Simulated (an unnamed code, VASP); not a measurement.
**One calculation of MgH, two programs**

INCAR

```
PREC     = Accurate       # precision mode
ENCUT    = 600            # plane-wave cutoff, eV
EDIFF    = 1E-7           # SCF threshold, eV
ISMEAR   = 0              # smearing method
SIGMA    = 0.1            # smearing width, eV
LREAL    = False          # projectors in reciprocal space
LASPH    = True           # aspherical terms in the spheres
NELM     = 120            # most SCF steps
ALGO     = Normal         # electronic algorithm
ISIF     = 3              # what is computed and relaxed
LWAVE    = False          # write WAVECAR
LCHARG   = False          # write CHGCAR
GGA      = PE             # functional
IBRION   = 2              # ionic algorithm
NSW      = 100            # ionic steps
EDIFFG   = -0.01          # ionic threshold
GGA_COMPAT= False        
NELMIN   = 4
```

KPOINTS

```
Automatic mesh
0
Gamma
  20 20 20
```

POSCAR

```
MgH
1.0
    2.8956260700      0.0000000000      0.0000000000
    0.0000000000      2.8956260700      0.0000000000
    0.0000000000      0.0000000000      2.8956260700
Mg H
1 1
Direct
    0.0000000000      0.0000000000      0.0000000000
    0.5000000000      0.5000000000      0.5000000000
```

Input for the unnamed code:

```yaml
crystal:
  lattice:
    - [2.89562607, 0.0, 0.0]
    - [0.0, 2.89562607, 0.0]
    - [0.0, 0.0, 2.89562607]
  atoms:
    - { symbol: Mg, position: [0.0, 0.0, 0.0] }
    - { symbol: H, position: [0.5, 0.5, 0.5] }
basis:
  ecutwfc: 420
kpoints:
  mp_grid: { grid: [20, 20, 20] }
hamiltonian:
  xc: pbe
scf:
  occupations: { method: gaussian, width: 0.1 }
output:
  forces: true
  stress: true
  eigenvalues: true
  write_density: true
  write_potential: true
  elf: true
  volumetric_format: npy
relax:
  adjacent_minimum: "off"
  f_tol: 0.01
  max_steps: 80
  cell: { stress_tol: 0.05 }
```

Change from the starting cell: species swapped into the BeCu type (Pm-3m, No. 221).

Alike in both runs: task relaxation of cell and atoms; functional PBE; k mesh 20 × 20 × 20; occupations gaussian, width 0.1 eV; no spin polarisation.

```csv
,VASP,unnamed code
version,VASP 6.6.1,unnamed code
potentials or method,"VASP PAW PBE potentials, release 64 (Mg, H)","scalar-relativistic, plane waves, PAW"
plane-wave cutoff (eV),600,420
valence electrons in the cell,3,11
```

The unnamed code gave:

| Item | Value |
| --- | --- |
| gap on the k mesh at the Fermi level, each at its own relaxed structure (eV) | none |
| relaxed volume (Å³/atom) | 12.40 |
| relaxed length of the cell vector where the two differ most in proportion (Å) | 2.916 |

Estimate VASP's values.

gap on the k mesh at the Fermi level, each at its own relaxed structure (eV): none; relaxed volume (Å³/atom): 12.36; relaxed length of the cell vector where the two differ most in proportion (Å): 2.913.

A gap of «none» marks a metal or a gap that the smearing closes. VASP's potentials hold 3 valence electrons a cell and the unnamed code's 11, so a difference there can come from the potentials and not from the codes.

Cost of the runs:

- unnamed code: 6.4 s of wall time on 1 thread of an Intel Xeon 6975P-C (Granite Rapids), started by `dft run input.yaml --threads 1 --pin off --max-ram 2560MiB --backend cpu --events-out ev --progress --plain --runs-dir out`.

Each time is that of a single run on a host shared with other jobs, which can slow it. The unnamed code's time covers its whole relaxation, of 3 steps. The unnamed code was a development build. These times show the scale of the cost.
